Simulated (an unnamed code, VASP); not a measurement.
Given: the input of a run of VASP 6.6.1 on ZnSe.

POSCAR

```
ZnSe
1.0
    0.0000000000      2.7955007105      2.7955007105
    2.7955007105      0.0000000000      2.7955007105
    2.7955007105      2.7955007105      0.0000000000
Se Zn
1 1
Direct
    0.7500000000      0.7500000000      0.7500000000
    0.0000000000      0.0000000000      0.0000000000
```

Contents of INCAR.step1:

```
PREC = Accurate
ENCUT = 520
EDIFF = 1E-5
ISMEAR = -1
SIGMA = 0.05
LREAL = F
LASPH = T
NELM = 80
ALGO = Normal
ISIF = 2
LWAVE = T
LCHARG = F
NBANDS = 16
GGA = PE
```

The input INCAR.step2:

```
PREC = Accurate
ENCUT = 520
EDIFF = 1E-7
ISMEAR = -1
SIGMA = 0.05
LREAL = F
LASPH = T
NELM = 80
ALGO = Normal
ISIF = 2
LWAVE = F
LCHARG = F
METAGGA = R2SCAN
LHFCALC = T
AEXX = 0.1
LMIXTAU = T
PRECFOCK = Normal
NBANDS = 16
ISTART = 1
```

The input KPOINTS:

```
regular mesh
0
Gamma
  4 4 4
```

Potentials or basis: VASP PAW PBE potentials, release 64 (Se, Zn).

Command:

```sh
$ cat potpaw_PBE.64/Se/POTCAR potpaw_PBE.64/Zn/POTCAR > POTCAR
$ cp INCAR.step1 INCAR
$ mpirun -np 1 vasp_std > vasp.out
$ cp INCAR.step2 INCAR
$ mpirun -np 1 vasp_std > vasp.out
```

Task: Translate it to the unnamed code. Potentials there: unnamed-code PAW.

Result: As run (the cutoff follows the program's own potentials):

File input.yaml:

```yaml
crystal:
  lattice:
    - [0.0, 2.7955007105, 2.7955007105]
    - [2.7955007105, 0.0, 2.7955007105]
    - [2.7955007105, 2.7955007105, 0.0]
  atoms:
    - { symbol: Se, position: [0.75, 0.75, 0.75] }
    - { symbol: Zn, position: [0.0, 0.0, 0.0] }
hamiltonian:
  xc: r2scanh
  pseudopotentials: { kind: paw }
kpoints:
  mp_grid: { grid: [4, 4, 4] }
scf:
  occupations: { method: fermi_dirac, width: 0.05 }
output:
  forces: true
  stress: true
  eigenvalues: true
```

Potentials or basis: unnamed-code PAW.

Run with:

```console
$ dft run input.yaml --threads 2 --pin off --max-ram 5632MiB --backend cpu --events-out ev --progress --plain --runs-dir out
```

Both were run:

|  | VASP | unnamed code | unnamed code less VASP |
| --- | --- | --- | --- |
| gap on the k mesh at the Fermi level (eV) | 2.70 | 2.68 | -0.020 |
| least direct gap on the mesh (eV) | 2.70 | 2.68 | -0.020 |
| pressure (GPa) | 3.2 | 3.2 | 0.00 |

VASP's potentials were made for PBE, not for r2SCANh. VASP's potentials hold 18 valence electrons a cell and the unnamed code's 28, so a difference there can come from the potentials and not from the codes.

The k mesh is coarse, so the values compare programs but aren't converged.

Cost of the runs:

- unnamed code: 11 s of wall time on 2 threads of an Arm Neoverse V1, started by `dft run input.yaml --threads 2 --pin off --max-ram 5632MiB --backend cpu --events-out ev --progress --plain --runs-dir out`.

Each run was timed once on a shared host, so it is rough. A time includes anything else that the run computed. The unnamed code was a development build. These times show the scale of the cost.
